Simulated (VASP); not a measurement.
Input of a VASP 6.6.1 run:

Contents of INCAR:

```
ALGO = Normal ; EDIFF = 1E-6
ENCUT = 500 ; GGA_COMPAT = False
ISIF = 2 ; ISMEAR = 0
ISPIN = 2 ; LASPH = True
LCHARG = False ; LMAXMIX = 4
LORBIT = 11 ; LREAL = False
LWAVE = False ; MAGMOM = 0 0 0
NBANDS = 22 ; NELM = 200
PREC = Accurate ; SIGMA = 0.05
```

File KPOINTS:

```
k-points
0
Gamma
  6 6 4
```

Contents of POSCAR:

```
TePtSe
1.0
    3.9076679000      0.0000000000      0.0000000000
   -1.9538339500      3.3841396700      0.0000000000
    0.0000000000      0.0000000000      5.3424151500
Pt Se Te
1 1 1
Direct
    0.3333333333      0.6666666667      0.9924856600
    0.6666666667      0.3333333333      0.7548986700
    0.0000000000      0.0000000000      0.2526146700
```

Potentials or basis: VASP PAW LDA potentials, release 64 (Pt, Se, Te).

Command:

```sh
$ cat potpaw_LDA.64/Pt/POTCAR potpaw_LDA.64/Se/POTCAR potpaw_LDA.64/Te/POTCAR > POTCAR
$ mpirun -np 1 vasp_std > vasp.out
```

(1) Estimate the net moment.

(2) What does it give for the largest force?

(3) What does it give for the band gap on the k mesh?

Answers

(1) 0.00 μB per cell.

(2) 0.141 eV/Å.

(3) zero (filled and empty bands overlap).

Caveat: the cell stands under tension; spin-orbit coupling is left out, which moves the levels of the heavy elements.

The LDA single point behind this (3 atoms in its input) took 71 s on one MPI rank of Intel Xeon 8481C. The host was shared, so the time is rough.
